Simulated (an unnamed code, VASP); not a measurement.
# One calculation of Be4Mo, two programs

```xyz
5
Lattice="3.2488 0.0000 0.0000 0.0000 3.2488 0.0000 0.0000 0.0000 4.4250" Properties=species:S:1:pos:R:3 pbc="T T T"
Be    1.6244    1.6244    1.2465
Be    0.0000    1.6244    0.0000
Be    1.6244    1.6244    3.1785
Be    1.6244    0.0000    0.0000
Mo    0.0000    0.0000    2.2125
```

Alike in both runs: task relaxation of cell and atoms; functional PBE; k mesh 12 × 12 × 8; occupations gaussian, width 0.1 eV; no spin polarisation.

```csv
,VASP,unnamed code
version,VASP 6.6.1,unnamed code
potentials or method,"VASP PAW PBE potentials, release 64 (Be, Mo_sv)","scalar-relativistic, plane waves, PAW"
plane-wave cutoff (eV),600,420
valence electrons in the cell,22,22
```

The unnamed code gave:

* gap on the k mesh at the Fermi level, each at its own relaxed structure (eV): none
* relaxed volume (Å³/atom): 9.33
* relaxed length of the cell vector where the two differ most in proportion (Å): 4.414

Task: What did VASP give for the same quantities?

Result: gap on the k mesh at the Fermi level, each at its own relaxed structure (eV): none; relaxed volume (Å³/atom): 9.35; relaxed length of the cell vector where the two differ most in proportion (Å): 4.417.

A gap of «none» marks a metal or a gap that the smearing closes.

How long it took:

|  | VASP | unnamed code |
| --- | --- | --- |
| wall time | not given | 55 s |
| run on | 1 core | 1 thread |
| processor | Intel Xeon 6975P-C (Granite Rapids) | Intel Xeon at 2.5 GHz (Skylake/Cascade Lake) |
| launch command | `mpirun -np 1 vasp_std > vasp.out` | `dft run input.yaml --threads 1 --pin off --max-ram 2560MiB --backend cpu --events-out ev --progress --plain --runs-dir out` |

Each time is that of a single run on a shared host, so it is rough. The unnamed code's time covers its whole relaxation, of 4 steps. The unnamed code was a development build. These times show the scale of the cost.
